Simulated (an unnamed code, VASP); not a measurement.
# GaSb: VASP beside the unnamed code

File INCAR:

```
ALGO = Normal
EDIFF = 1E-6
ENCUT = 520
GGA = PE
ISIF = 2
ISMEAR = 0
LASPH = T
LCHARG = F
LREAL = F
LWAVE = F
NBANDS = 16
NELM = 60
PREC = Accurate
SIGMA = 0.15
```

File KPOINTS:

```
k-points
0
Gamma
  14 14 14
```

POSCAR

```
GaSb
1.0
    0.0000000000      2.9057299056      3.1481364090
    3.1481364090      0.0000000000      3.1481364090
    3.1481364090      2.9057299056      0.0000000000
Ga Sb
1 1
Direct
    0.0000000000      0.0000000000      0.0000000000
    0.7500000000      0.7500000000      0.7500000000
```

Input for the unnamed code:

```yaml
crystal:
  lattice:
    - [0.0, 2.9057299056, 3.148136409]
    - [3.148136409, 0.0, 3.148136409]
    - [3.148136409, 2.9057299056, 0.0]
  atoms:
    - { symbol: Ga, position: [0.0, 0.0, 0.0] }
    - { symbol: Sb, position: [0.75, 0.75, 0.75] }
basis:
  ecutwfc: 420
kpoints:
  mp_grid: { grid: [14, 14, 14] }
hamiltonian:
  xc: pbe
  pseudopotentials: { kind: paw, paw: { folder: soft_1 } }
scf:
  occupations: { method: gaussian, width: 0.15 }
output:
  forces: true
  stress: true
  eigenvalues: true
```

Alike in both runs: task single point; functional PBE; k mesh 14 × 14 × 14; occupations gaussian, width 0.15 eV; no spin polarisation.

```csv
,VASP,unnamed code
version,VASP 6.6.1,unnamed code
potentials or method,"VASP PAW PBE potentials, release 64 (Ga_d, Sb)","scalar-relativistic, plane waves, PAW"
plane-wave cutoff (eV),520,420
valence electrons in the cell,18,28
```

|  | VASP | unnamed code | unnamed code less VASP |
| --- | --- | --- | --- |
| gap on the k mesh at the Fermi level (eV) | 0.22 | 0.22 | 0.000 |
| least direct gap on the mesh (eV) | 0.32 | 0.32 | -0.002 |
| pressure (GPa) | 2.0 | 1.9 | -0.05 |
| traceless stress, the component that is largest in VASP (GPa) | 1.90 | 1.91 | +0.006 |

The functional is the same, so the differences come from potentials, cutoffs and numerics. VASP's potentials hold 18 valence electrons a cell and the unnamed code's 28, so a difference there can come from the potentials and not from the codes.

Spin-orbit coupling is off throughout.

How long it took:

|  | VASP | unnamed code |
| --- | --- | --- |
| wall time | not given | 9.9 s |
| run on | 1 core | 1 thread |
| processor | Intel Xeon 6975P-C (Granite Rapids) | Intel Xeon 6975P-C (Granite Rapids) |
| launch command | `mpirun -np 1 vasp_std > vasp.out` | `dft run input.yaml --threads 1 --pin off --max-ram 2048MiB --backend cpu --events-out ev --progress --plain --runs-dir out` |

Each time is that of a single run on a shared host, so it is rough. A time includes anything else that the run computed. The unnamed code was a development build. These times show the scale of the cost.
